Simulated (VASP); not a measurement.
# SiPdRu5: single point with PBE

The system is SiPdRu5.

```
CELL_PARAMETERS angstrom
3.67704 0.00000 0.00000
0.00000 3.67704 0.00000
0.00000 0.00000 7.73272
ATOMIC_POSITIONS crystal
Si 0.00000 0.00000 0.00000
Ru 0.00000 0.50000 0.74798
Ru 0.50000 0.00000 0.74798
Ru 0.00000 0.50000 0.25202
Ru 0.50000 0.00000 0.25202
Ru 0.50000 0.50000 0.00000
Pd 0.00000 0.00000 0.50000
```

| Item | Value |
| --- | --- |
| Program | VASP 6.6.1 |
| Task | single point |
| Functional | PBE |
| Potentials or basis | VASP PAW PBE potentials, release 64 (Si, Ru_pv, Pd) |
| Cutoff | 500 eV |
| k mesh | 4 × 4 × 3 |
| Occupations | gaussian, width 0.2 eV |
| Spin | no spin polarisation |
| Dipole correction | no |
| Further INCAR settings | ALGO = Normal; EDIFF = 1e-06; NBANDS = 51 |

```
Pressure               : 0.0 GPa
Largest force          : 0.016 eV/Å
Band gap on the k mesh : zero (bands 42 and 43 overlap by 1.74 eV)
```

Forces on the atoms (eV/Å):
```
Si   0.000  0.000  0.000
Ru   0.000  0.000 -0.016
Ru   0.000  0.000 -0.016
Ru   0.000  0.000  0.016
Ru   0.000  0.000  0.016
Ru   0.000  0.000  0.000
Pd   0.000  0.000  0.000
```

Stress tensor (GPa, compression positive):
```
 0.02  0.00  0.00
 0.00  0.02  0.00
 0.00  0.00 -0.06
```

Levels at points of the mesh, in eV from the Fermi level:
| k point | band 39 | band 40 | band 41 | band 42 | band 43 | band 44 | band 45 | band 46 |
| --- | --- | --- | --- | --- | --- | --- | --- | --- |
| (0.00, 0.00, 0.00) | -0.19 | 0.12 | 0.12 | 1.06 | 1.06 | 1.19 | 1.21 | 1.42 |
| (0.50, 0.00, 0.00) | -1.13 | -1.10 | -0.96 | -0.85 | -0.62 | -0.60 | -0.44 | 0.13 |
| (0.50, 0.50, 0.00) | -0.56 | -0.56 | 0.08 | 0.08 | 0.12 | 0.15 | 0.30 | 0.60 |

Wall time 82 s on 1 thread of Intel Xeon 8481C, on a shared host, peak memory 0.22 GiB.

Caveat: the k points lie up to 0.43 Å⁻¹ apart, too coarse for converged energies and pressures of a metal.
